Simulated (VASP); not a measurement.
# Ga in VASP: further runs

Ga is run at these levels: PBE; tasks: single point.

Program: VASP 6.6.1. These are calculated values, not measurements. Logs are shortened: lines on timing, memory, paths and dates and some standing lists are left out, and cuts for length are marked.

## Step 1: The cell of the first run

Symmetry: P-3m1, No. 164, trigonal system. Conventional cell: a = 2.971 Å, b = 2.971 Å, c = 4.853 Å, α = 90.00°, β = 90.00°, γ = 120.00°. Within 3.8 Å of Ga (site symmetry 3m) lie 12 Ga at 2.89 to 3.05 Å.

## Step 2: Single point, PBE

INCAR

```
SYSTEM = Ga
PREC     = Accurate       ! precision mode
ENCUT    = 520            ! plane-wave cutoff, eV
EDIFF    = 1E-6           ! SCF threshold, eV
ISMEAR   = 0              ! smearing method
SIGMA    = 0.1            ! smearing width, eV
LREAL    = .False.        ! projectors in reciprocal space
LASPH    = .True.         ! aspherical terms in the spheres
NELM     = 100            ! most SCF steps
ALGO     = Fast           ! electronic algorithm
ISIF     = 2              ! what is computed and relaxed
LWAVE    = .False.        ! write WAVECAR
LCHARG   = .False.        ! write CHGCAR
GGA      = PE             ! functional
NBANDS   = 20             ! bands
```

KPOINTS

```
regular mesh
0
Gamma
  6 6 4
  0 0 0
```

POSCAR

```
Ga
1.0
    2.9706308100      0.0000000000      0.0000000000
   -1.4853154000      2.5726417500      0.0000000000
    0.0000000000      0.0000000000      4.8527394800
Ga
2
Direct
    0.6666666700      0.3333333300      0.2598609900
    0.3333333300      0.6666666700      0.7401390100
```

Potentials or basis: VASP PAW PBE potentials, release 64 (Ga_d).

The run is started by

```
$ cat potpaw_PBE.64/Ga_d/POTCAR > POTCAR
$ mpirun -np 1 vasp_std > vasp.out
```

OUTCAR:

```text
SYSTEM = Ga
   PREC = Accurate
   ENCUT = 520
   EDIFF = 1E-6
   ISMEAR = 0
   LREAL = .False.
   LASPH = .True.
   NELM = 100
   ISIF = 2
   GGA = PE

 ion  position               nearest neighbor table
   1  0.667  0.333  0.260-   2 2.89   2 2.89   2 2.89
   2  0.333  0.667  0.740-   1 2.89   1 2.89   1 2.89

  LATTYP: Found a hexagonal cell.
 ALAT       =     2.9706308100
 C/A-ratio  =     1.6335720560

  Lattice vectors:

 A1 = (   2.9706308100,   0.0000000000,   0.0000000000)
 A2 = (  -1.4853154000,   2.5726417500,   0.0000000000)
 A3 = (   0.0000000000,   0.0000000000,   4.8527394800)

Analysis of symmetry for initial positions (statically):
=====================================================================
 Subroutine PRICEL returns:
 Original cell was already a primitive cell.

 Routine SETGRP: Setting up the symmetry group for a
 hexagonal supercell.

 Subroutine GETGRP returns: Found 12 space group operations
 (whereof 12 operations were pure point group operations)
 out of a pool of 24 trial point group operations.

The static configuration has the point symmetry D_3d.

Analysis of symmetry for dynamics (positions and initial velocities):
=====================================================================
 Subroutine PRICEL returns:
 Original cell was already a primitive cell.

 Routine SETGRP: Setting up the symmetry group for a
 hexagonal supercell.

 Subroutine GETGRP returns: Found 12 space group operations
 (whereof 12 operations were pure point group operations)
 out of a pool of 24 trial point group operations.

The dynamic configuration has the point symmetry D_3d.

 Subroutine INISYM returns: Found 12 space group operations
 (whereof 12 operations are pure point group operations),
 and found     1 'primitive' translations

----------------------------------------------------------------------------------------

                                     Primitive cell

  volume of cell :      37.0864

  direct lattice vectors                    reciprocal lattice vectors
     2.970630810  0.000000000  0.000000000     0.336628839  0.194352750  0.000000000
    -1.485315400  2.572641750  0.000000000     0.000000000  0.388705501  0.000000000
     0.000000000  0.000000000  4.852739480     0.000000000  0.000000000  0.206069171

  length of vectors
     2.970630810  2.970630810  4.852739480     0.388705501  0.388705501  0.206069171

  position of ions in fractional coordinates (direct lattice)
     0.666666670  0.333333330  0.259860990
     0.333333330  0.666666670  0.740139010

  ion indices of the primitive-cell ions
   primitive index   ion index
                 1           1
                 2           2

----------------------------------------------------------------------------------------

 KPOINTS: regular mesh

Automatic generation of k-mesh.
 Grid dimensions read from file:
 generate k-points for:    6    6    4

 Generating k-lattice:

  Cartesian coordinates                     Fractional coordinates (reciprocal lattice)
     0.056104806  0.032392125  0.000000000     0.166666667  0.000000000  0.000000000
     0.000000000  0.064784250  0.000000000     0.000000000  0.166666667  0.000000000
     0.000000000  0.000000000  0.051517293     0.000000000  0.000000000  0.250000000

  Length of vectors
     0.064784250  0.064784250  0.051517293

  Shift w.r.t. Gamma in fractional coordinates (k-lattice)
     0.000000000  0.000000000  0.000000000

 Subroutine IBZKPT returns following result:
 ===========================================

 Found     24 irreducible k-points:

 Following reciprocal coordinates:
            Coordinates               Weight
  0.000000  0.000000  0.000000      1.000000
  0.166667  0.000000  0.000000      6.000000
  0.333333  0.000000  0.000000      6.000000
  0.500000  0.000000  0.000000      3.000000
  0.166667  0.166667  0.000000      6.000000
  0.333333  0.166667  0.000000     12.000000
[... 16 lines left out ...]
  0.333333  0.166667  0.500000     12.000000
  0.333333  0.333333  0.500000      2.000000
   k-points           NKPTS =     24   k-points in BZ     NKDIM =     24   number of bands    NBANDS=     20
   number of dos      NEDOS =    301   number of ions     NIONS =      2
   total plane-waves  NPLWV =  20736
   dimension x,y,z NGX =    24 NGY =   24 NGZ =   36
   dimension x,y,z NGXF=    48 NGYF=   48 NGZF=   72
   ions per type =               2
   NGX,Y,Z   is equivalent  to a cutoff of  13.43, 13.43, 12.33 a.u.
   NGXF,Y,Z  is equivalent  to a cutoff of  26.86, 26.86, 24.67 a.u.
 SYSTEM =  Ga
   PREC   = accura    normal or accurate (medium, high low for compatibility)
   ISTART =      0    job   : 0-new  1-cont  2-samecut
   ICHARG =      2    charge: 1-file 2-atom 10-const
   ISPIN  =      1    spin polarized calculation?
   LNONCOLLINEAR =      F non collinear calculations
   LSORBIT =      F    spin-orbit coupling
   LASPH  =      T    aspherical Exc in radial PAW
   ENCUT  =  520.0 eV  38.22 Ry    6.18 a.u.   5.52  5.52  9.02*2*pi/ulx,y,z
   NELM   =    100;   NELMIN=  2; NELMDL= -5     # of ELM steps
   EDIFF  = 0.1E-05   stopping-criterion for ELM
   LREAL  =      F    real-space projection
   EDIFFG = 0.1E-04   stopping-criterion for IOM
   NSW    =      0    number of steps for IOM
   IBRION =     -1    ionic relax: 0-MD 1-quasi-New 2-CG
   NFREE  =      0    steps in history (QN), initial steepest desc. (CG)
   ISIF   =      2    stress and relaxation
   ISYM   =      2    0-nonsym 1-usesym 2-fastsym
   POTIM  = 0.5000    time-step for ionic-motion
   TEBEG  =    0.0;   TEEND  =   0.0 temperature during run
   PSTRESS=    0.0 pullay stress
   NELECT =      26.0000    total number of electrons
   NUPDOWN=      -1.0000    fix difference up-down
   EMIN   =  10.00;   EMAX   =-10.00  energy-range for DOS
   EFERMI =   0.00;   METHOD = LEGACY
   ISMEAR =     0;   SIGMA  =   0.10  broadening in eV -4-tet -1-fermi 0-gaus
   EFERMI_NEDOS =   21; number of points for ismear=-14 and -15
   IALGO  =     68    algorithm
   IMIX   =      4    mixing-type and parameters
     AMIX     =   0.40;   BMIX     =  1.00
     AMIX_MAG =   1.60;   BMIX_MAG =  1.00
  volume/ion in A,a.u.               =      18.54       125.14
  Fermi-wavevector in a.u.,A,eV,Ry     =   1.454323  2.748273 28.777087  2.115056
  Thomas-Fermi vector in A             =   2.571487
   LORBIT       =      0    0 simple, 1 ext, 2 COOP (PROOUT), +10 PAW based schemes
   GGA     = PE    functional components
   LHFCALC =     F    Hartree Fock is set to
   AEXX    =    0.0000 exact exchange contribution
   IVDW    =     0    specifies the selected vdW correction
   LEPSILON=     F    determine dielectric tensor
   LRPA    =     F    only Hartree local field effects (RPA)
 non-spin polarized calculation
 RMM-DIIS sequential band-by-band and
 Gauss-broadening in eV      SIGMA  =   0.10
  energy-cutoff  :      520.00
  volume of cell :       37.09
 maximum number of plane-waves:      1038
 NGX is ok and might be reduce to    24

 number of electron      26.0000013 magnetization

 Free energy of the ion-electron system (eV)
  ---------------------------------------------------
  ext. energy  EPLUGINS =         0.00000000
  ---------------------------------------------------
  free energy    TOTEN  =        -5.79178442 eV

  energy without entropy =       -5.78629036  energy(sigma->0) =       -5.78903739

 E-fermi :   5.6457     XC(G=0): -11.1054

 val. band max:        5.5695220943   @ k =   0.1667   0.0000   0.2500
 cond. band min:       5.6756682940   @ k =   0.3333   0.3333   0.2500
 fundamental gap:      0.1061461997
 Fermi energy:         5.6456623237

 k-point     1 :       0.0000    0.0000    0.0000
  band No.  band energies     occupation
      1      -9.2929      2.00000
      2      -9.2071      2.00000
      3      -9.1808      2.00000
      4      -9.1808      2.00000
      5      -9.1636      2.00000
      6      -9.1636      2.00000
[... 12 lines left out ...]
     19      19.7694      0.00000
     20      19.9643      0.00000

 k-point     2 :       0.1667    0.0000    0.0000
  band No.  band energies     occupation
      1      -9.2769      2.00000
      2      -9.2129      2.00000
      3      -9.1775      2.00000
      4      -9.1525      2.00000
      5      -9.1487      2.00000
      6      -9.1379      2.00000
[... 12 lines left out ...]
     19      17.9694      0.00000
     20      20.3937      0.00000

 k-point     3 :       0.3333    0.0000    0.0000
  band No.  band energies     occupation
      1      -9.3306      2.00000
      2      -9.2502      2.00000
      3      -9.2142      2.00000
      4      -9.1864      2.00000
      5      -9.1393      2.00000
      6      -9.0900      2.00000
[... 12 lines left out ...]
     19      16.4096      0.00000
     20      19.2777      0.00000

 k-point     4 :       0.5000    0.0000    0.0000
  band No.  band energies     occupation
      1      -9.3628      2.00000
      2      -9.2951      2.00000
      3      -9.2403      2.00000
      4      -9.2035      2.00000
      5      -9.1298      2.00000
      6      -9.0887      2.00000
[... 12 lines left out ...]
     19      15.7423      0.00000
     20      18.7559      0.00000

 k-point     5 :       0.1667    0.1667    0.0000
  band No.  band energies     occupation
      1      -9.2545      2.00000
      2      -9.2440      2.00000
      3      -9.2181      2.00000
      4      -9.1791      2.00000
      5      -9.1353      2.00000
      6      -9.1126      2.00000
[... 12 lines left out ...]
     19      16.8137      0.00000
     20      19.6108      0.00000
[... 353 lines left out ...]
      6      -9.0618      2.00000
[... 12 lines left out ...]
     19      15.7827      0.00000
     20      16.1716      0.00000

 k-point    22 :       0.1667    0.1667    0.5000
  band No.  band energies     occupation
      1      -9.2731      2.00000
      2      -9.2446      2.00000
      3      -9.1976      2.00000
      4      -9.1751      2.00000
      5      -9.1263      2.00000
      6      -9.1175      2.00000
[... 12 lines left out ...]
     19      20.2007      0.00000
     20      20.2041      0.00000

 k-point    23 :       0.3333    0.1667    0.5000
  band No.  band energies     occupation
      1      -9.2882      2.00000
      2      -9.2670      2.00000
      3      -9.2296      2.00000
      4      -9.2028      2.00000
      5      -9.1382      2.00000
      6      -9.0842      2.00000
[... 12 lines left out ...]
     19      18.2426      0.00000
     20      18.5022      0.00000

 k-point    24 :       0.3333    0.3333    0.5000
  band No.  band energies     occupation
      1      -9.2623      2.00000
      2      -9.2623      2.00000
      3      -9.1996      2.00000
      4      -9.1328      2.00000
      5      -9.1007      2.00000
      6      -9.1007      2.00000
[... 12 lines left out ...]
     19      18.5648      0.00000
     20      18.6108      0.00000

------------------------ aborting loop because EDIFF is reached ----------------------------------------

  FORCE on cell =-STRESS in cart. coord.  units (eV):
  Direction    XX          YY          ZZ          XY          YZ          ZX
  --------------------------------------------------------------------------------------
  -------------------------------------------------------------------------------------
  Total        0.0582202      0.0582202      0.8194248      0.0000000      0.0000000     -0.0000000
  in kB        2.5151807      2.5151808     35.4001182      0.0000000      0.0000000     -0.0000000
  external PRESSURE =      13.4768266 kB  Pullay stress =       0.0000000 kB

 VOLUME and BASIS-vectors are now :
 -----------------------------------------------------------------------------
  energy-cutoff  :      520.00
  volume of cell :       37.09
      direct lattice vectors                 reciprocal lattice vectors
     2.970630810  0.000000000  0.000000000     0.336628839  0.194352750  0.000000000
    -1.485315400  2.572641750  0.000000000     0.000000000  0.388705501  0.000000000
     0.000000000  0.000000000  4.852739480     0.000000000  0.000000000  0.206069171

 POSITION                                       TOTAL-FORCE (eV/Angst)
 -----------------------------------------------------------------------------------
      1.48532      0.85755      1.26104        -0.000000      0.000000     -0.347229
     -0.00000      1.71509      3.59170         0.000000      0.000000      0.347229
 -----------------------------------------------------------------------------------
    total drift:                                0.000000     -0.000000     -0.000000

  FREE ENERGIE OF THE ION-ELECTRON SYSTEM (eV)
  ---------------------------------------------------
  free  energy   TOTEN  =        -5.7917844157 eV

  energy  without entropy=       -5.7862903603  energy(sigma->0) =       -5.78903739
```

Run time: 11 s. Hardware: 1 thread of Intel Xeon Platinum 8488C (Sapphire Rapids), shared host; peak memory 0.15 GiB.

What came out:

```yaml
Free_energy: -5.7918 eV
Pressure: 1.3 GPa
Largest_force: 0.347 eV/Å
Band_gap_on_the_k_mesh: zero (bands 13 and 14 overlap by 6.84 eV)
```

Forces in eV/Å, atoms in the order of the input:
```
Ga   0.000  0.000 -0.347
Ga   0.000  0.000  0.347
```

Stress tensor (GPa, compression positive):
```
0.25 0.00 0.00
0.00 0.25 0.00
0.00 0.00 3.54
```

Levels at points of the mesh, in eV from the Fermi level:
```
           k point  band 11  band 12  band 13  band 14  band 15  band 16
(0.00, 0.00, 0.00)   -11.13    -4.89    -3.97     9.89     9.89    11.88
(0.50, 0.00, 0.00)    -5.60    -4.85     0.54     0.68     1.15     3.25
(0.00, 0.00, 0.50)    -9.76    -9.16     3.44     4.02    10.91    10.91
(0.50, 0.00, 0.50)    -4.30    -3.77    -3.35    -2.85     6.48     7.07
```

Caveat: the k points lie up to 0.41 Å⁻¹ apart, too coarse for converged energies and pressures of a metal.

## Step 3: Single point, PBE

This run uses another cell than the first one, of 19.10 Å³/atom.

INCAR

```
SYSTEM = Ga
PREC     = Accurate       ! precision mode
ENCUT    = 520            ! plane-wave cutoff, eV
EDIFF    = 1E-6           ! SCF threshold, eV
ISMEAR   = -1             ! smearing method
SIGMA    = 0.15           ! smearing width, eV
LREAL    = .False.        ! projectors in reciprocal space
LASPH    = .True.         ! aspherical terms in the spheres
NELM     = 60             ! most SCF steps
ALGO     = Fast           ! electronic algorithm
ISIF     = 2              ! what is computed and relaxed
LWAVE    = .False.        ! write WAVECAR
LCHARG   = .True.         ! write CHGCAR
GGA      = PE             ! functional
LELF     = .True.         ! ELF
LVHAR    = .True.       
NBANDS   = 20             ! bands
```

KPOINTS

```
regular mesh
0
Gamma
  24 24 12
  0 0 0
```

POSCAR

```
Ga
1.0
    2.9851746802     -0.0000000029      0.0000000000
   -1.4925873376      2.5852371092      0.0000000000
    0.0000000000      0.0000000000      4.9510999238
Ga
2
Direct
    0.6666666667      0.3333333333      0.2499998397
    0.3333333333      0.6666666667      0.7500001603
```

Potentials or basis: VASP PAW PBE potentials, release 64 (Ga_d).

The run is started by

```
$ cat potpaw_PBE.64/Ga_d/POTCAR > POTCAR
$ mpirun -np 1 vasp_std > vasp.out
```

It took 2.8 min on 1 thread of Intel Xeon Platinum 8488C (Sapphire Rapids), shared host; peak memory 0.35 GiB.

Results (log left out):

- Free energy: -5.7889 eV
- Pressure: 0.1 GPa
- Band gap on the k mesh: zero (bands 13 and 14 overlap by 7.21 eV)

Levels at points of the mesh, in eV from the Fermi level:
```tsv
k point	band 11	band 12	band 13	band 14	band 15	band 16
(0.00, 0.00, 0.00)	-10.96	-5.15	-3.98	9.81	9.81	11.70
(0.50, 0.00, 0.00)	-5.52	-4.76	0.23	0.46	1.04	3.11
(0.00, 0.00, 0.50)	-9.39	-9.39	3.28	3.28	10.93	10.93
(0.50, 0.00, 0.50)	-4.03	-4.03	-3.09	-3.09	6.67	6.67
```

## Step 4: Single point, PBE

This run uses another cell than the first one, of 19.09 Å³/atom.

INCAR

```
ALGO     = Fast           # electronic algorithm
EDIFF    = 1E-6           # SCF threshold, eV
ENCUT    = 520            # plane-wave cutoff, eV
GGA      = PE             # functional
ISIF     = 2              # what is computed and relaxed
ISMEAR   = 0              # smearing method
LASPH    = T              # aspherical terms in the spheres
LCHARG   = T              # write CHGCAR
LELF     = T              # ELF
LREAL    = F              # projectors in reciprocal space
LVHAR    = T            
LWAVE    = F              # write WAVECAR
NBANDS   = 20             # bands
NELM     = 80             # most SCF steps
PREC     = Accurate       # precision mode
SIGMA    = 0.1            # smearing width, eV
```

KPOINTS

```
k-points
0
Gamma
  24 24 12
```

POSCAR

```
Ga
1.0
    2.9856533568     -0.0000000029      0.0000000000
   -1.4928266759      2.5856516554      0.0000000000
    0.0000000000      0.0000000000      4.9456391329
Ga
2
Direct
    0.6666666667      0.3333333333      0.2500607560
    0.3333333333      0.6666666667      0.7499392440
```

The run is started by

```
$ cat potpaw_PBE.64/Ga_d/POTCAR > POTCAR
$ mpirun -np 1 vasp_std > vasp.out
```

Wall time 4.9 min (1 thread of Intel Xeon Platinum 8488C (Sapphire Rapids), shared host); peak memory 0.48 GiB.

Results (log left out):

* Free energy: -5.7620 eV
* Pressure: 0.0 GPa
* Band gap on the k mesh: zero (bands 13 and 14 overlap by 7.23 eV)

Levels at points of the mesh, in eV from the Fermi level:
| k point | band 9 | band 10 | band 11 | band 12 | band 13 | band 14 | band 15 | band 16 | band 17 | band 18 |
| --- | --- | --- | --- | --- | --- | --- | --- | --- | --- | --- |
| (0.00, 0.00, 0.00) | -14.69 | -14.69 | -10.96 | -5.13 | -3.97 | 9.80 | 9.80 | 11.70 | 11.70 | 11.90 |
| (0.50, 0.00, 0.00) | -14.67 | -14.66 | -5.52 | -4.76 | 0.25 | 0.48 | 1.05 | 3.12 | 5.04 | 8.52 |
| (0.00, 0.00, 0.50) | -14.73 | -14.73 | -9.39 | -9.38 | 3.31 | 3.31 | 10.92 | 10.92 | 10.93 | 10.93 |
| (0.50, 0.00, 0.50) | -14.66 | -14.66 | -4.03 | -4.03 | -3.09 | -3.09 | 6.66 | 6.67 | 7.16 | 7.16 |

## Step 5: Summary

```tsv
cell	k mesh	smearing	gap on the mesh (eV)	pressure (GPa)
a = 2.971, b = 2.971, c = 4.853 Å, angles 90.0, 90.0, 120.0°, 2 atoms, atomic positions A	6 × 6 × 4	gaussian 0.1 eV	none	1.3
a = 2.985, b = 2.985, c = 4.951 Å, angles 90.0, 90.0, 120.0°, 2 atoms, atomic positions B	24 × 24 × 12	fermi-dirac 0.15 eV	none	0.1
a = 2.986, b = 2.986, c = 4.946 Å, angles 90.0, 90.0, 120.0°, 2 atoms, atomic positions C	24 × 24 × 12	gaussian 0.1 eV	none	0.0
```

Alike in all rows: task single point; level PBE; potentials or basis VASP PAW PBE potentials, release 64 (Ga_d); no spin polarisation; cutoff (eV) 520.

Caveats: some runs use coarse meshes.

Absolute energies hang on the potentials; compare differences alone.

The gap in the log of VASP goes by the Fermi energy; the results here count the filled bands.